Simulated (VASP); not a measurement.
Input of a VASP 6.6.1 run:

The input INCAR:

```
SYSTEM = AlIn2As2P
PREC = Accurate
ENCUT = 520
EDIFF = 1E-7
ISMEAR = 0
SIGMA = 0.1
LREAL = .FALSE.
LASPH = .TRUE.
NELM = 60
ALGO = Normal
ISIF = 2
LWAVE = .FALSE.
LCHARG = .FALSE.
GGA = PE
NBANDS = 31
```

The input KPOINTS:

```
Automatic mesh
0
G
  8 8 4
  0 0 0
```

File POSCAR:

```
AlIn2As2P
1.0
    4.5545938795      0.0000000000      0.0000000000
    0.0000000000      4.5545938795      0.0000000000
    0.0000000000      0.0000000000      9.1360610205
Al In P As
1 2 1 2
Direct
    0.0000000000      0.0000000000      0.7831546846
    0.5000000000      0.5000000000      0.1958632635
    0.0000000000      0.0000000000      0.1096054730
    0.0000000000      0.0000000000      0.5202083023
    0.5000000000      0.0000000000      0.4134296884
    0.0000000000      0.5000000000      0.4134296884
```

Potentials or basis: VASP PAW PBE potentials, release 64 (Al, In_d, P, As).

Launch:

```sh
$ cat potpaw_PBE.64/Al/POTCAR potpaw_PBE.64/In_d/POTCAR potpaw_PBE.64/P/POTCAR potpaw_PBE.64/As/POTCAR > POTCAR
$ mpirun -np 1 vasp_std > vasp.out
```

What does it give for the band gap on the k mesh?

Zero (bands 22 and 23 overlap by 0.47 eV).

Predict the largest force.

0.013 eV/Å.

Estimate the pressure.

0.0 GPa.

Forces on the atoms (eV/Å):
```
Al   0.000  0.000  0.004
In   0.000  0.000 -0.010
In   0.000  0.000 -0.005
P    0.000  0.000  0.013
As   0.000  0.000 -0.001
As   0.000  0.000 -0.001
```

Caveat: semilocal functionals underestimate gaps, and a narrow one can read as zero; spin-orbit coupling is left out, which moves the levels of the heavy elements.

Cost: the PBE single point behind this (6 atoms in its input) needed 3 min (wall time) on one MPI rank of AMD EPYC 9R45 (Zen 5). The host was shared with other jobs.
